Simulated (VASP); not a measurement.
# HfSi7O16 (a cell with a defect) in VASP: relaxation of the atoms with PBEsol

Aim: the relaxation of the atoms of HfSi7O16 (a cell with a defect) with PBEsol.

All numbers are computed with VASP 6.6.1; they aren't measurements. Logs are shortened: lines on timing, memory, paths and dates and some standing lists are left out, and cuts for length are marked.

### Step 1. The cell of the first run

The cell holds a defect, 24 atoms: a = 7.045 Å, b = 7.045 Å, c = 7.335 Å, α = 90.00°, β = 90.00°, γ = 90.00°.

### Step 2. Relaxation of the atoms, PBEsol

Contents of INCAR:

```
PREC = Accurate
ENCUT = 520
EDIFF = 1E-6
ISMEAR = 0
SIGMA = 0.02
LREAL = Auto
LASPH = T
NELM = 80
ALGO = Normal
ISIF = 2
LWAVE = F
LCHARG = F
GGA = PS
IBRION = 2
NSW = 60
EDIFFG = -0.03
KPAR = 2
```

Contents of KPOINTS:

```
Automatic mesh
0
Gamma
  2 2 2
  0.5 0.5 0.5
```

Contents of POSCAR:

```
HfSi7O16
1.0
    4.9817497440      4.9817497440      0.0000000000
    4.9817497440     -4.9817497440      0.0000000000
    0.0000000000      0.0000000000     -7.3354252818
Hf Si O
1 7 16
Direct
    0.5000000000      0.0000000000      0.5000000000
    0.5000000000      0.5000000000      0.0000000000
    0.0000000000      0.5000000000      0.5000000000
    0.0000000000      0.0000000000      0.0000000000
    0.2500000000      0.2500000000      0.2500000000
    0.2500000000      0.7500000000      0.7500000000
    0.7500000000      0.7500000000      0.2500000000
    0.7500000000      0.2500000000      0.7500000000
    0.1732143199      0.4232143199      0.3750000000
    0.1732143199      0.9232143199      0.8750000000
    0.6732143199      0.9232143199      0.3750000000
    0.6732143199      0.4232143199      0.8750000000
    0.4232143199      0.3267856801      0.1250000000
    0.4232143199      0.8267856801      0.6250000000
    0.9232143199      0.8267856801      0.1250000000
    0.9232143199      0.3267856801      0.6250000000
    0.0767856801      0.1732143199      0.1250000000
    0.0767856801      0.6732143199      0.6250000000
    0.5767856801      0.6732143199      0.1250000000
    0.5767856801      0.1732143199      0.6250000000
    0.3267856801      0.0767856801      0.3750000000
    0.3267856801      0.5767856801      0.8750000000
    0.8267856801      0.5767856801      0.3750000000
    0.8267856801      0.0767856801      0.8750000000
```

Potentials or basis: VASP PAW PBE potentials, release 64 (Hf_pv, Si, O).

Started as:

```console
$ cat potpaw_PBE.64/Hf_pv/POTCAR potpaw_PBE.64/Si/POTCAR potpaw_PBE.64/O/POTCAR > POTCAR
$ mpirun -np 2 vasp_std > vasp.out
```

OUTCAR:

```text
PREC = Accurate
   ENCUT = 520
   EDIFF = 1E-6
   ISMEAR = 0
   LREAL = Auto
   LASPH = T
   NELM = 80
   ISIF = 2
   GGA = PS
   IBRION = 2
   NSW = 60
   EDIFFG = -0.03

 ion  position               nearest neighbor table
   1  0.500  0.000  0.500-  11 1.62  14 1.62  20 1.62  21 1.62   5 3.09   6 3.09   7 3.09   8 3.09

   2  0.500  0.500  0.000-  12 1.62  13 1.62  19 1.62  22 1.62   5 3.09   6 3.09   7 3.09   8 3.09

   3  0.000  0.500  0.500-   9 1.62  16 1.62  18 1.62  23 1.62   5 3.09   6 3.09   7 3.09   8 3.09
[... 13 lines left out ...]
  11  0.673  0.923  0.375-   1 1.62   7 1.62
  12  0.673  0.423  0.875-   2 1.62   8 1.62
  13  0.423  0.327  0.125-   2 1.62   5 1.62
  14  0.423  0.827  0.625-   1 1.62   6 1.62
[... 8 lines left out ...]
  23  0.827  0.577  0.375-   3 1.62   7 1.62
  24  0.827  0.077  0.875-   4 1.62   8 1.62

  LATTYP: Found a simple tetragonal cell.
 ALAT       =     7.0452580523
 C/A-ratio  =     1.0411861748

  Lattice vectors:

 A1 = (   4.9817497440,   4.9817497440,   0.0000000000)
 A2 = (   4.9817497440,  -4.9817497440,   0.0000000000)
 A3 = (   0.0000000000,   0.0000000000,  -7.3354252818)

Analysis of symmetry for initial positions (statically):
=====================================================================
 Subroutine PRICEL returns:
 Original cell was already a primitive cell.

 Routine SETGRP: Setting up the symmetry group for a
 simple tetragonal supercell.

 Subroutine GETGRP returns: Found  4 space group operations
 (whereof  2 operations were pure point group operations)
 out of a pool of 16 trial point group operations.

The static configuration has the point symmetry C_2 .
 The point group associated with its full space group is S_4 .

Analysis of symmetry for dynamics (positions and initial velocities):
=====================================================================
 Subroutine PRICEL returns:
 Original cell was already a primitive cell.

 Routine SETGRP: Setting up the symmetry group for a
 simple tetragonal supercell.

 Subroutine GETGRP returns: Found  4 space group operations
 (whereof  2 operations were pure point group operations)
 out of a pool of 16 trial point group operations.

The dynamic configuration has the point symmetry C_2 .
 The point group associated with its full space group is S_4 .

 Subroutine INISYM returns: Found  4 space group operations
 (whereof  2 operations are pure point group operations),
 and found     1 'primitive' translations

----------------------------------------------------------------------------------------

                                     Primitive cell

  volume of cell :     364.0987

  direct lattice vectors                    reciprocal lattice vectors
     4.981749744  4.981749744  0.000000000     0.100366342  0.100366342  0.000000000
     4.981749744 -4.981749744  0.000000000     0.100366342 -0.100366342  0.000000000
     0.000000000  0.000000000 -7.335425282     0.000000000  0.000000000 -0.136324748

  length of vectors
     7.045258052  7.045258052  7.335425282     0.141939442  0.141939442  0.136324748

  position of ions in fractional coordinates (direct lattice)
     0.500000000  0.000000000  0.500000000
     0.500000000  0.500000000  0.000000000
     0.000000000  0.500000000  0.500000000
     0.000000000  0.000000000  0.000000000
     0.250000000  0.250000000  0.250000000
     0.250000000  0.750000000  0.750000000
[... 16 lines left out ...]
     0.826785680  0.576785680  0.375000000
     0.826785680  0.076785680  0.875000000

  ion indices of the primitive-cell ions
   primitive index   ion index
                 1           1
                 2           2
                 3           3
                 4           4
                 5           5
                 6           6
[... 16 lines left out ...]
                23          23
                24          24

----------------------------------------------------------------------------------------

 KPOINTS: Automatic mesh

Automatic generation of k-mesh.
 Grid dimensions read from file:
[... 40 lines left out ...]
   NELM   =     80;   NELMIN=  2; NELMDL= -5     # of ELM steps
   EDIFF  = 0.1E-05   stopping-criterion for ELM
   LREAL  =      T    real-space projection
   EDIFFG = -.3E-01   stopping-criterion for IOM
   NSW    =     60    number of steps for IOM
   IBRION =      2    ionic relax: 0-MD 1-quasi-New 2-CG
   NFREE  =      1    steps in history (QN), initial steepest desc. (CG)
   ISIF   =      2    stress and relaxation
   ISYM   =      2    0-nonsym 1-usesym 2-fastsym
   POTIM  = 0.5000    time-step for ionic-motion
   TEBEG  =    0.0;   TEEND  =   0.0 temperature during run
   PSTRESS=    0.0 pullay stress
   NELECT =     134.0000    total number of electrons
   NUPDOWN=      -1.0000    fix difference up-down
   EMIN   =  10.00;   EMAX   =-10.00  energy-range for DOS
   EFERMI =   0.00;   METHOD = LEGACY
   ISMEAR =     0;   SIGMA  =   0.02  broadening in eV -4-tet -1-fermi 0-gaus
   EFERMI_NEDOS =   21; number of points for ismear=-14 and -15
   IALGO  =     38    algorithm
   IMIX   =      4    mixing-type and parameters
     AMIX     =   0.40;   BMIX     =  1.00
     AMIX_MAG =   1.60;   BMIX_MAG =  1.00
  volume/ion in A,a.u.               =      15.17       102.38
  Fermi-wavevector in a.u.,A,eV,Ry     =   1.173195  2.217016 18.726863  1.376386
  Thomas-Fermi vector in A             =   2.309611
   LORBIT       =      0    0 simple, 1 ext, 2 COOP (PROOUT), +10 PAW based schemes
   GGA     = PS    functional components
   LHFCALC =     F    Hartree Fock is set to
   AEXX    =    0.0000 exact exchange contribution
   IVDW    =     0    specifies the selected vdW correction
   LEPSILON=     F    determine dielectric tensor
   LRPA    =     F    only Hartree local field effects (RPA)
 conjugate gradient relaxation of ions
 non-spin polarized calculation
 Gauss-broadening in eV      SIGMA  =   0.02
  energy-cutoff  :      520.00
  volume of cell :      364.10
 maximum number of plane-waves:      9804
 NGX is ok and might be reduce to    54
   NGX = 27   NGY = 27   NGZ = 27

--------------------------------------- Ionic step        1  -------------------------------------------

 number of electron     134.0000000 magnetization

 Free energy of the ion-electron system (eV)
  ---------------------------------------------------
  ext. energy  EPLUGINS =         0.00000000
  ---------------------------------------------------
  free energy    TOTEN  =      -193.60578283 eV

  energy without entropy =     -193.60578283  energy(sigma->0) =     -193.60578283

------------------------ aborting loop because EDIFF is reached ----------------------------------------

  FORCE on cell =-STRESS in cart. coord.  units (eV):
  Direction    XX          YY          ZZ          XY          YZ          ZX
  --------------------------------------------------------------------------------------
  -------------------------------------------------------------------------------------
  Total       46.4239095     46.4239095     45.1277535     -0.0000011      0.0000000      0.0000000
  in kB      204.2834509    204.2834509    198.5798548     -0.0000050      0.0000000      0.0000000
  external PRESSURE =     202.3822522 kB  Pullay stress =       0.0000000 kB
[... 45 lines left out ...]
--------------------------------------- Ionic step        2  -------------------------------------------

 number of electron     133.9999996 magnetization

------------------------ aborting loop EDIFF was not reached (unconverged)  ----------------------------

  FORCE on cell =-STRESS in cart. coord.  units (eV):
  Direction    XX          YY          ZZ          XY          YZ          ZX
  --------------------------------------------------------------------------------------
  -------------------------------------------------------------------------------------
  Total      285.8959749    285.8959749    128.9452891      0.0000099      0.0000000      0.0000000
  in kB     1258.0546744   1258.0546744    567.4099600      0.0000436      0.0000000      0.0000000
  external PRESSURE =    1027.8397696 kB  Pullay stress =       0.0000000 kB
[... 97 lines left out ...]
  FREE ENERGIE OF THE ION-ELECTRON SYSTEM (eV)
  ---------------------------------------------------
  free  energy   TOTEN  =      -199.7506482660 eV

  energy  without entropy=     -199.7506482660  energy(sigma->0) =     -199.75064827

 E-fermi :   0.7197     XC(G=0):  -8.4416

 val. band max:        0.5683539806   @ k =   0.2500   0.2500   0.2500
 cond. band min:       5.4216734773   @ k =   0.2500   0.2500   0.2500
 fundamental gap:      4.8533194967
 Fermi energy:         0.7196843266

 k-point     1 :       0.2500    0.2500    0.2500
  band No.  band energies     occupation
      1     -27.2033      2.00000
      2     -27.2033      2.00000
      3     -27.1564      2.00000
      4     -20.0532      2.00000
      5     -19.7334      2.00000
      6     -19.7087      2.00000
[... 71 lines left out ...]
     78       8.5318      0.00000
     79       8.7474      0.00000
 [bands above 79 left out]

[... ionic steps 4 to 41 ...]

--------------------------------------- Ionic step       42  -------------------------------------------

 number of electron     133.9999991 magnetization

------------------------ aborting loop because EDIFF is reached ----------------------------------------
[... 111 lines left out ...]
--------------------------------------- Ionic step       44  -------------------------------------------

 number of electron     133.9999991 magnetization

 Free energy of the ion-electron system (eV)
  ---------------------------------------------------
  ext. energy  EPLUGINS =         0.00000000
  ---------------------------------------------------
  free energy    TOTEN  =      -202.88260976 eV

  energy without entropy =     -202.88260976  energy(sigma->0) =     -202.88260976

 E-fermi :  -0.4519     XC(G=0):  -8.4755

 val. band max:       -0.6116639494   @ k =   0.2500   0.2500   0.2500
 cond. band min:       5.9534186698   @ k =   0.2500   0.2500   0.2500
 fundamental gap:      6.5650826192
 Fermi energy:        -0.4518848602

 k-point     1 :       0.2500    0.2500    0.2500
  band No.  band energies     occupation
      1     -28.8080      2.00000
      2     -28.8080      2.00000
      3     -28.7664      2.00000
      4     -19.3842      2.00000
      5     -19.0538      2.00000
      6     -19.0365      2.00000
[... 71 lines left out ...]
     78       8.7539      0.00000
     79       8.8992      0.00000
 [bands above 79 left out]

------------------------ aborting loop because EDIFF is reached ----------------------------------------

  FORCE on cell =-STRESS in cart. coord.  units (eV):
  Direction    XX          YY          ZZ          XY          YZ          ZX
  --------------------------------------------------------------------------------------
  -------------------------------------------------------------------------------------
  Total        3.2097801      3.2097801      5.6453106     -0.0000000      0.0000000      0.0000000
  in kB       14.1242941     14.1242941     24.8415858     -0.0000001      0.0000000      0.0000000
  external PRESSURE =      17.6967247 kB  Pullay stress =       0.0000000 kB
[... 39 lines left out ...]
  FREE ENERGIE OF THE ION-ELECTRON SYSTEM (eV)
  ---------------------------------------------------
  free  energy   TOTEN  =      -202.8826097598 eV

  energy  without entropy=     -202.8826097598  energy(sigma->0) =     -202.88260976

 reached required accuracy - stopping structural energy minimisation
```

Run time: 33 min. Hardware: 2 MPI ranks of Intel Xeon Platinum 8259CL at 2.50GHz (Skylake/Cascade Lake), shared host; peak memory 0.45 GiB.

Results:

| Item | Value |
| --- | --- |
| Free energy | -202.8826 eV |
| Pressure after relaxing | 1.8 GPa |
| Largest force after relaxing | 0.025 eV/Å |

Forces on the atoms (eV/Å):
```
Hf   0.000  0.000  0.000
Si   0.000  0.000 -0.014
Si   0.000  0.000  0.000
Si   0.000  0.000  0.014
Si  -0.006 -0.004 -0.004
Si  -0.004  0.006  0.004
Si   0.006  0.004 -0.004
Si   0.004 -0.006  0.004
O   -0.008 -0.007  0.003
O   -0.009  0.005 -0.008
O   -0.004 -0.007  0.000
O    0.000  0.021 -0.014
O   -0.005 -0.009  0.008
O    0.007 -0.004  0.000
O   -0.021  0.000  0.014
O    0.007 -0.008 -0.003
O    0.021  0.000  0.014
O   -0.007  0.008 -0.003
O    0.005  0.009  0.008
O   -0.007  0.004  0.000
O    0.004  0.007  0.000
O    0.000 -0.021 -0.014
O    0.008  0.007  0.003
O    0.009 -0.005 -0.008
```

Final structure:
```cif
data_structure
_symmetry_space_group_name_H-M 'P 1'
_symmetry_Int_Tables_number 1
_cell_length_a 7.0453
_cell_length_b 7.0453
_cell_length_c 7.3354
_cell_angle_alpha 90.000
_cell_angle_beta 90.000
_cell_angle_gamma 90.000
_cell_volume 364.10
loop_
_atom_site_label
_atom_site_type_symbol
_atom_site_fract_x
_atom_site_fract_y
_atom_site_fract_z
_atom_site_occupancy
Hf1 Hf 0.50000 0.00000 0.50000 1
Si1 Si 0.50000 0.50000 0.02408 1
Si2 Si 0.00000 0.50000 0.50000 1
Si3 Si 0.00000 0.00000 0.97592 1
Si4 Si 0.23122 0.24329 0.23686 1
Si5 Si 0.25671 0.73122 0.76314 1
Si6 Si 0.76878 0.75671 0.23686 1
Si7 Si 0.74329 0.26877 0.76314 1
O1 O 0.16292 0.41246 0.37043 1
O2 O 0.18100 0.92769 0.85664 1
O3 O 0.71905 0.94535 0.35290 1
O4 O 0.68529 0.43298 0.90818 1
O5 O 0.42769 0.31900 0.14336 1
O6 O 0.44535 0.78095 0.64710 1
O7 O 0.93298 0.81471 0.09182 1
O8 O 0.91246 0.33708 0.62957 1
O9 O 0.06702 0.18529 0.09182 1
O10 O 0.08754 0.66292 0.62957 1
O11 O 0.57231 0.68100 0.14336 1
O12 O 0.55465 0.21905 0.64710 1
O13 O 0.28095 0.05465 0.35290 1
O14 O 0.31471 0.56702 0.90818 1
O15 O 0.83708 0.58754 0.37043 1
O16 O 0.81900 0.07231 0.85664 1
```

Caveat: the PAW data sets were made with another functional, which shifts forces and pressure a little; spin-orbit coupling is left out, which moves the levels of the heavy elements.
